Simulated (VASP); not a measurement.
## NdZrS2: single point with PBE

NdZrS2:

```
Nd Zr S
1.0
     3.75101    0.00000    0.00000
    -1.87550    3.24847    0.00000
     0.00000    0.00000   15.46606
Nd Zr S
2 2 4
Direct
  0.66667 0.33333 0.73813
  0.33333 0.66667 0.23813
  0.66667 0.33333 0.96908
  0.33333 0.66667 0.46908
  0.66667 0.33333 0.37075
  0.33333 0.66667 0.62805
  0.33333 0.66667 0.87075
  0.66667 0.33333 0.12805
```

The cell was generated, and may not be a known phase.

| Item | Value |
| --- | --- |
| Program | VASP 6.6.1 |
| Task | single point |
| Functional | PBE |
| Potentials or basis | VASP PAW PBE potentials, release 64 (Nd_3, Zr_sv, S), 4f in core |
| Cutoff | 500 eV |
| k mesh | 5 × 5 × 2 |
| Occupations | gaussian, width 0.2 eV |
| Spin | no spin polarisation |

```
Pressure               : 0.0 GPa
Largest force          : 0.036 eV/Å
Band gap on the k mesh : zero (bands 35 and 36 overlap by 0.73 eV)
```

Forces in eV/Å, atoms in the order of the input:
```
Nd   0.000  0.000  0.010
Nd   0.000  0.000  0.010
Zr   0.000  0.000  0.036
Zr   0.000  0.000  0.036
S    0.000  0.000 -0.032
S    0.000  0.000 -0.014
S    0.000  0.000 -0.032
S    0.000  0.000 -0.014
```

Levels at points of the mesh, in eV from the Fermi level:
```csv
k point,band 31,band 32,band 33,band 34,band 35,band 36,band 37,band 38,band 39,band 40
"(0.00, 0.00, 0.00)",-2.55,-2.55,-1.05,-0.55,0.58,0.58,0.72,0.72,1.04,1.05
"(0.00, 0.00, 0.50)",-2.60,-2.60,-0.80,-0.80,0.63,0.63,0.63,0.63,0.97,0.97
```

Run time: 69 s on 1 thread of Intel(R) Xeon(R) Platinum 8559C (Emerald Rapids) (shared host), peak memory 0.32 GiB.

Caveat: the k points lie up to 0.39 Å⁻¹ apart, too coarse for converged energies and pressures of a metal; spin-orbit coupling is left out, which moves the levels of the heavy elements; the 4f electrons are frozen in the core, so they carry no moment and show no levels; the run has no spin polarisation. With open d or f shells a metallic result of PBE can be an artefact of self-interaction; +U or a hybrid may open a gap.
